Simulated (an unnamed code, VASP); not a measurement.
**CsZn2 in VASP and in the unnamed code**

Contents of INCAR:

```
PREC = Accurate
ENCUT = 600
EDIFF = 1E-7
ISMEAR = 0
SIGMA = 0.1
LREAL = F
LASPH = T
NELM = 100
ALGO = Normal
ISIF = 3
LWAVE = F
LCHARG = F
GGA = PE
IBRION = 2
NSW = 90
EDIFFG = -0.04
```

File KPOINTS:

```
Automatic mesh
0
Gamma
  6 6 6
```

The input POSCAR:

```
CsZn2
1.0
    5.1322875741      0.0000000000      0.0000000000
   -2.5661437870      4.4446914188      0.0000000000
    0.0000000000      0.0000000000      3.2625467131
Cs Zn
1 2
Direct
    0.0000000000      0.0000000000      0.0000000000
    0.3333333333      0.6666666667      0.5000000000
    0.6666666667      0.3333333333      0.5000000000
```

Input for the unnamed code:

```yaml
crystal:
  lattice:
    - [5.1322875741, 0.0, 0.0]
    - [-2.566143787, 4.4446914188, 0.0]
    - [0.0, 0.0, 3.2625467131]
  atoms:
    - { symbol: Cs, position: [0.0, 0.0, 0.0] }
    - { symbol: Zn, position: [0.3333333333, 0.6666666667, 0.5] }
    - { symbol: Zn, position: [0.6666666667, 0.3333333333, 0.5] }
basis:
  ecutwfc: 420
kpoints:
  mp_grid: { grid: [6, 6, 6] }
hamiltonian:
  xc: pbe
scf:
  occupations: { method: gaussian, width: 0.1 }
  lower_state_search: "off"
output:
  forces: true
  stress: true
  eigenvalues: true
relax:
  adjacent_minimum: "off"
  f_tol: 0.04
  max_steps: 70
  cell: { stress_tol: 0.4 }
```

Alike in both runs: task relaxation of cell and atoms; functional PBE; k mesh 6 × 6 × 6; occupations gaussian, width 0.1 eV; no spin polarisation.

|  | VASP | unnamed code |
| --- | --- | --- |
| version | VASP 6.6.1 | unnamed code |
| potentials or method | VASP PAW PBE potentials, release 64 (Cs_sv, Zn), cutoff 600 eV | scalar-relativistic, plane waves, PAW |
| valence electrons in the cell | 33 | 33 |

The unnamed code gave:

```
gap on the k mesh at the Fermi level, each at its own relaxed structure (eV) : none
relaxed volume (Å³/atom)                                                     : 34.42
relaxed cell length with the largest relative difference (Å)                 : 5.829
```

Question: Which values does VASP return?

Answer: gap on the k mesh at the Fermi level, each at its own relaxed structure (eV): none; relaxed volume (Å³/atom): 35.00; relaxed cell length with the largest relative difference (Å): 5.152.

A gap of «none» marks a metal or a gap that the smearing closes. One of these differences is far larger than is usual between the two programs; its cause wasn't traced.

Neither program's run includes spin-orbit coupling. Noted on VASP's run: the volume moved by over 15 %.

Time and hardware:

|  | VASP | unnamed code |
| --- | --- | --- |
| wall time | not given | 66 s |
| run on | 1 core | 1 thread |
| processor | Intel Xeon 6975P-C (Granite Rapids) | Intel Xeon Platinum 8375C (Ice Lake) |
| launch command | `mpirun -np 1 vasp_std > vasp.out` | `dft run input.yaml --threads 1 --pin off --max-ram 2560MiB --backend cpu --events-out ev --progress --plain --runs-dir out` |

Each time is that of a single run on a shared host, so it is rough. The unnamed code's time covers its whole relaxation, of 23 steps. The unnamed code was a development build.
